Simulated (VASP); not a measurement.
# WF3 (R-3m) in VASP: single point with PBE

Aim: the single point of WF3 with PBE.

Program: VASP 6.6.1. These are calculated values, not measurements. Logs are shortened: lines on timing, memory, paths and dates and some standing lists are left out, and cuts for length are marked.

## 1. The cell of the first run

Symmetry: R-3m, No. 166, trigonal system. Conventional cell: a = 5.844 Å, b = 5.844 Å, c = 7.264 Å, α = 90.00°, β = 90.00°, γ = 120.00°. W (site symmetry -3m) has 6 F at 2.08 Å within 2.7 Å. F (site symmetry 2/m) has 2 W at 2.08 Å within 2.7 Å.

The cell was generated, and may not be a known phase.

## 2. Single point, PBE, collinear spin

INCAR

```
SYSTEM = WF3
PREC = Accurate
ENCUT = 520
EDIFF = 1E-7
ISMEAR = 0
SIGMA = 0.01
LREAL = .False.
LASPH = .True.
NELM = 150
ALGO = Normal
ISIF = 2
LWAVE = .False.
LCHARG = .True.
ISPIN = 2
MAGMOM = 1.63 0 0 0
LORBIT = 11
LMAXMIX = 4
GGA = PE
LELF = .True.
LVHAR = .True.
NBANDS = 30
```

KPOINTS

```
Automatic mesh
0
Gamma
  12 12 12
  0 0 0
```

POSCAR

```
WF3
1.0
    2.9217641218      1.6868813023      2.4212311605
   -2.9217641218      1.6868813023      2.4212311605
    0.0000000000     -3.3737626045      2.4212311605
W F
1 3
Direct
    0.0000000000      0.0000000000      0.0000000000
    0.0000000000      0.0000000000      0.5000000000
    0.5000000000      0.0000000000      0.0000000000
    0.0000000000      0.5000000000      0.0000000000
```

Potentials or basis: VASP PAW PBE potentials, release 64 (W_sv, F).

The run is started by

```
cat potpaw_PBE.64/W_sv/POTCAR potpaw_PBE.64/F/POTCAR > POTCAR
mpirun -np 1 vasp_std > vasp.out
```

OUTCAR:

```text
SYSTEM = WF3
   PREC = Accurate
   ENCUT = 520
   EDIFF = 1E-7
   ISMEAR = 0
   LREAL = .False.
   LASPH = .True.
   NELM = 150
   ISIF = 2
   ISPIN = 2
   LORBIT = 11
   GGA = PE

 ion  position               nearest neighbor table
   1  0.000  0.000  0.000-   3 2.08   4 2.08   4 2.08   3 2.08   2 2.08   2 2.08
   2  0.000  0.000  0.500-   1 2.08   1 2.08
   3  0.500  0.000  0.000-   1 2.08   1 2.08
   4  0.000  0.500  0.000-   1 2.08   1 2.08

  LATTYP: Found a trigonal (rhomboedric) cell.
 ALAT       =     4.1526659442
 COS(alpha) =     0.0099290755

  Lattice vectors:

 A1 = (   2.9217641218,   1.6868813023,   2.4212311605)
 A2 = (  -2.9217641218,   1.6868813023,   2.4212311605)
 A3 = (   0.0000000000,  -3.3737626045,   2.4212311605)

Analysis of symmetry for initial positions (statically):
=====================================================================
 Subroutine PRICEL returns:
 Original cell was already a primitive cell.

 Routine SETGRP: Setting up the symmetry group for a
 trigonal (rhombohedral) supercell.

 Subroutine GETGRP returns: Found 12 space group operations
 (whereof 12 operations were pure point group operations)
 out of a pool of 12 trial point group operations.

The static configuration has the point symmetry D_3d.

Analysis of symmetry for dynamics (positions and initial velocities):
=====================================================================
 Subroutine PRICEL returns:
 Original cell was already a primitive cell.

 Routine SETGRP: Setting up the symmetry group for a
 trigonal (rhombohedral) supercell.

 Subroutine GETGRP returns: Found 12 space group operations
 (whereof 12 operations were pure point group operations)
 out of a pool of 12 trial point group operations.

The dynamic configuration has the point symmetry D_3d.

Analysis of structural, dynamic, and magnetic symmetry:
=====================================================================
 Subroutine PRICEL returns:
 Original cell was already a primitive cell.

 Routine SETGRP: Setting up the symmetry group for a
 trigonal (rhombohedral) supercell.

 Subroutine GETGRP returns: Found 12 space group operations
 (whereof 12 operations were pure point group operations)
 out of a pool of 12 trial point group operations.

The overall configuration has the point symmetry D_3d.

 Subroutine INISYM returns: Found 12 space group operations
 (whereof 12 operations are pure point group operations),
 and found     1 'primitive' translations

----------------------------------------------------------------------------------------

                                     Primitive cell

  volume of cell :      71.6007

  direct lattice vectors                    reciprocal lattice vectors
     2.921764122  1.686881302  2.421231161     0.171129489  0.098801656  0.137671008
    -2.921764122  1.686881302  2.421231161    -0.171129489  0.098801656  0.137671008
     0.000000000 -3.373762604  2.421231161     0.000000000 -0.197603313  0.137671008

  length of vectors
     4.152665944  4.152665944  4.152665944     0.240832671  0.240832671  0.240832671

  position of ions in fractional coordinates (direct lattice)
     0.000000000  0.000000000  0.000000000
     0.000000000  0.000000000  0.500000000
     0.500000000  0.000000000  0.000000000
     0.000000000  0.500000000  0.000000000

  ion indices of the primitive-cell ions
   primitive index   ion index
                 1           1
                 2           2
                 3           3
                 4           4

----------------------------------------------------------------------------------------

 KPOINTS: Automatic mesh

Automatic generation of k-mesh.
 Grid dimensions read from file:
 generate k-points for:   12   12   12

 Generating k-lattice:

  Cartesian coordinates                     Fractional coordinates (reciprocal lattice)
     0.014260791  0.008233471  0.011472584     0.083333333  0.000000000  0.000000000
    -0.014260791  0.008233471  0.011472584     0.000000000  0.083333333  0.000000000
     0.000000000 -0.016466943  0.011472584    -0.000000000 -0.000000000  0.083333333

  Length of vectors
     0.020069389  0.020069389  0.020069389

  Shift w.r.t. Gamma in fractional coordinates (k-lattice)
     0.000000000  0.000000000  0.000000000

 Subroutine IBZKPT returns following result:
 ===========================================

 Found    189 irreducible k-points:

 Following reciprocal coordinates:
            Coordinates               Weight
  0.000000  0.000000  0.000000      1.000000
  0.083333 -0.000000  0.000000      6.000000
  0.166667 -0.000000  0.000000      6.000000
  0.250000 -0.000000 -0.000000      6.000000
  0.333333 -0.000000  0.000000      6.000000
  0.416667 -0.000000  0.000000      6.000000
[... 16 lines left out ...]
  0.500000  0.166667 -0.000000     12.000000
 -0.416667  0.166667  0.000000     12.000000
 [... further k-points ...]
   k-points           NKPTS =    189   k-points in BZ     NKDIM =    189   number of bands    NBANDS=     30
   number of dos      NEDOS =    301   number of ions     NIONS =      4
   total plane-waves  NPLWV =  32768
   dimension x,y,z NGX =    32 NGY =   32 NGZ =   32
   dimension x,y,z NGXF=    64 NGYF=   64 NGZF=   64
   ions per type =               1   3
   NGX,Y,Z   is equivalent  to a cutoff of  12.81, 12.81, 12.81 a.u.
   NGXF,Y,Z  is equivalent  to a cutoff of  25.62, 25.62, 25.62 a.u.
 SYSTEM =  WF3
   PREC   = accura    normal or accurate (medium, high low for compatibility)
   ISTART =      0    job   : 0-new  1-cont  2-samecut
   ICHARG =      2    charge: 1-file 2-atom 10-const
   ISPIN  =      2    spin polarized calculation?
   LNONCOLLINEAR =      F non collinear calculations
   LSORBIT =      F    spin-orbit coupling
   LASPH  =      T    aspherical Exc in radial PAW
   ENCUT  =  520.0 eV  38.22 Ry    6.18 a.u.   7.72  7.72  7.72*2*pi/ulx,y,z
   NELM   =    150;   NELMIN=  2; NELMDL= -5     # of ELM steps
   EDIFF  = 0.1E-06   stopping-criterion for ELM
   LREAL  =      F    real-space projection
   EDIFFG = 0.1E-05   stopping-criterion for IOM
   NSW    =      0    number of steps for IOM
   IBRION =     -1    ionic relax: 0-MD 1-quasi-New 2-CG
   NFREE  =      0    steps in history (QN), initial steepest desc. (CG)
   ISIF   =      2    stress and relaxation
   ISYM   =      2    0-nonsym 1-usesym 2-fastsym
   POTIM  = 0.5000    time-step for ionic-motion
   TEBEG  =    0.0;   TEEND  =   0.0 temperature during run
   PSTRESS=    0.0 pullay stress
   NELECT =      35.0000    total number of electrons
   NUPDOWN=      -1.0000    fix difference up-down
   EMIN   =  10.00;   EMAX   =-10.00  energy-range for DOS
   EFERMI =   0.00;   METHOD = LEGACY
   ISMEAR =     0;   SIGMA  =   0.01  broadening in eV -4-tet -1-fermi 0-gaus
   EFERMI_NEDOS =   21; number of points for ismear=-14 and -15
   IALGO  =     38    algorithm
   IMIX   =      4    mixing-type and parameters
     AMIX     =   0.40;   BMIX     =  1.00
     AMIX_MAG =   1.60;   BMIX_MAG =  1.00
  volume/ion in A,a.u.               =      17.90       120.80
  Fermi-wavevector in a.u.,A,eV,Ry     =   1.289610  2.437010 22.627773  1.663094
  Thomas-Fermi vector in A             =   2.421492
   LORBIT       =     11    0 simple, 1 ext, 2 COOP (PROOUT), +10 PAW based schemes
   GGA     = PE    functional components
   LHFCALC =     F    Hartree Fock is set to
   AEXX    =    0.0000 exact exchange contribution
   IVDW    =     0    specifies the selected vdW correction
   LEPSILON=     F    determine dielectric tensor
   LRPA    =     F    only Hartree local field effects (RPA)
 spin polarized calculation
 Gauss-broadening in eV      SIGMA  =   0.01
  energy-cutoff  :      520.00
  volume of cell :       71.60
 maximum number of plane-waves:      1946
   NGX = 15   NGY = 15   NGZ = 15

 number of electron      35.0000008 magnetization       3.0000027

 Free energy of the ion-electron system (eV)
  ---------------------------------------------------
  ext. energy  EPLUGINS =         0.00000000
  ---------------------------------------------------
  free energy    TOTEN  =       -25.55534064 eV

  energy without entropy =      -25.55534064  energy(sigma->0) =      -25.55534064

 E-fermi :   3.0937     XC(G=0):  -8.2263

 val. band max:        2.9426816510   @ k =   0.5000   0.5000   0.5000
 cond. band min:       3.1474752521   @ k =   0.0000   0.0000   0.0000
 fundamental gap:      0.2047936011
 Fermi energy:         3.0937478010

 spin component 1

 k-point     1 :       0.0000    0.0000    0.0000
  band No.  band energies     occupation
      1     -73.3319      1.00000
      2     -37.7707      1.00000
      3     -37.7595      1.00000
      4     -37.7595      1.00000
      5     -23.4812      1.00000
      6     -23.1757      1.00000
[... 757 lines left out ...]
     28      14.5411      0.00000
     29      14.7255      0.00000

 [... further k-points ...]

 spin component 2

 k-point     1 :       0.0000    0.0000    0.0000
  band No.  band energies     occupation
      1     -72.1508      1.00000
      2     -36.2025      1.00000
      3     -36.1774      1.00000
      4     -36.1774      1.00000
      5     -23.3152      1.00000
      6     -23.0250      1.00000
[... 757 lines left out ...]
     28      15.0897      0.00000
     29      15.1949      0.00000

 [... further k-points ...]

 [bands above 29 left out]

------------------------ aborting loop because EDIFF is reached ----------------------------------------

  FORCE on cell =-STRESS in cart. coord.  units (eV):
  Direction    XX          YY          ZZ          XY          YZ          ZX
  --------------------------------------------------------------------------------------
  -------------------------------------------------------------------------------------
  Total        0.2919003      0.2919003      0.2730948     -0.0000000      0.0000000      0.0000000
  in kB        6.5317252      6.5317252      6.1109226     -0.0000000      0.0000000      0.0000000
  external PRESSURE =       6.3914577 kB  Pullay stress =       0.0000000 kB

 VOLUME and BASIS-vectors are now :
 -----------------------------------------------------------------------------
  energy-cutoff  :      520.00
  volume of cell :       71.60
      direct lattice vectors                 reciprocal lattice vectors
     2.921764122  1.686881302  2.421231161     0.171129489  0.098801656  0.137671008
    -2.921764122  1.686881302  2.421231161    -0.171129489  0.098801656  0.137671008
     0.000000000 -3.373762604  2.421231161     0.000000000 -0.197603313  0.137671008

 POSITION                                       TOTAL-FORCE (eV/Angst)
 -----------------------------------------------------------------------------------
      0.00000      0.00000      0.00000        -0.000000     -0.000000     -0.000000
      0.00000     -1.68688      1.21062         0.000000      0.000000     -0.000000
      1.46088      0.84344      1.21062        -0.000000     -0.000000     -0.000000
     -1.46088      0.84344      1.21062        -0.000000     -0.000000      0.000000
 -----------------------------------------------------------------------------------
    total drift:                               -0.000000      0.000000     -0.000000

  FREE ENERGIE OF THE ION-ELECTRON SYSTEM (eV)
  ---------------------------------------------------
  free  energy   TOTEN  =       -25.5553406425 eV

  energy  without entropy=      -25.5553406425  energy(sigma->0) =      -25.55534064

 total charge

# of ion       s       p       d       tot
------------------------------------------
    1        2.187   6.183   3.275  11.645
    2        1.728   4.380   0.000   6.109
    3        1.728   4.380   0.000   6.109
    4        1.728   4.380   0.000   6.109
--------------------------------------------------
tot          7.372  19.324   3.275  29.971

 magnetization (x)

# of ion       s       p       d       tot
------------------------------------------
    1        0.018   0.014   2.368   2.400
    2       -0.001   0.070   0.000   0.069
    3       -0.001   0.070   0.000   0.069
    4       -0.001   0.070   0.000   0.069
--------------------------------------------------
tot          0.016   0.224   2.368   2.608
```

Wall time 4.8 min (1 thread of Intel Xeon 6975P-C (Granite Rapids), shared host); peak memory 0.61 GiB.

Results:

* Free energy: -25.5553 eV
* Pressure: 0.6 GPa
* Band gap on the k mesh: 0.20 eV (least direct gap 1.10 eV)
* Net moment: 3.00 μB per cell
* Site moments: W +2.40; F +0.07 μB
* Valence electrons inside the program's atomic spheres: W 11.64; F 6.11

Levels at points of the mesh, in eV from the valence-band top:
Spin up:
```tsv
k point	band 16	band 17	band 18	band 19	band 20	band 21	band 22	band 23
(0.00, 0.00, 0.00)	-6.79	-2.19	-2.19	-2.19	0.44	0.55	0.55	7.03
(0.50, 0.00, 0.00)	-6.83	-2.15	-0.94	-0.94	0.58	1.27	3.90	4.80
(0.50, 0.50, 0.00)	-6.31	-0.92	-0.90	-0.04	1.06	4.53	5.92	5.95
(0.50, 0.50, 0.50)	-6.30	-0.02	-0.02	0.00	4.54	4.54	5.64	7.44
```
Spin down:
```csv
k point,band 12,band 13,band 14,band 15,band 16,band 17,band 18,band 19,band 20,band 21
"(0.00, 0.00, 0.00)",-6.72,-6.72,-6.61,-6.61,-6.57,0.20,0.22,0.22,1.15,1.73
"(0.50, 0.00, 0.00)",-7.16,-7.15,-6.69,-6.68,-6.63,0.26,1.28,1.29,1.78,2.45
"(0.50, 0.50, 0.00)",-7.16,-7.14,-6.90,-6.90,-6.10,1.33,1.34,2.11,2.30,5.49
"(0.50, 0.50, 0.50)",-8.15,-8.15,-6.09,-6.09,-6.09,2.19,2.19,2.20,5.51,5.51
```

Caveat: spin-orbit coupling is left out, which moves the levels of the heavy elements. A k mesh can miss the band edges.
